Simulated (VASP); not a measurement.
# BeS: single point with PBE0

The system is BeS.

```xyz
2
Lattice="0.0000 2.4189 2.4189 2.4189 0.0000 2.4189 2.4189 2.4189 0.0000" Properties=species:S:1:pos:R:3 pbc="T T T"
Be    0.0000    0.0000    0.0000
S     1.2094    1.2094    1.2094
```

| Quantity | Value |
| --- | --- |
| Program | VASP 6.6.1 |
| Task | single point |
| Functional | PBE0 |
| Potentials or basis | VASP PAW PBE potentials, release 64 (Be, S) |
| Cutoff | 520 eV |
| k mesh | 6 × 6 × 6 |
| Occupations | gaussian, width 0.01 eV |
| Spin | no spin polarisation |
| Dipole correction | no |
| Grid for exact exchange (PRECFOCK) | Normal |
| Further INCAR settings | ALGO = Normal; EDIFF = 1e-06; NBANDS = 11 |
| Share of exact exchange | 0.25 |

```json
{"Pressure": "0.8 GPa", "Band gap on the k mesh": "4.76 eV (least direct gap 7.61 eV)"}
```

Levels at points of the mesh, in eV from the valence-band top:
```
           k point  band 2  band 3  band 4  band 5  band 6  band 7
(0.00, 0.00, 0.00)    0.00    0.00    0.00    7.61    7.61    7.61
(0.50, 0.00, 0.00)   -6.47   -1.15   -1.15    7.38    8.53    8.53
(0.50, 0.50, 0.00)   -5.63   -2.93   -2.93    4.76    6.70   15.37
```

It took 5.9 min on 1 thread of Intel(R) Xeon(R) Platinum 8259CL CPU @ 2.50GHz (Skylake/Cascade Lake), on a shared host, peak memory 0.16 GiB.

Caveat: the PAW data sets were made with another functional, which shifts forces and pressure a little. A k mesh can miss the band edges.
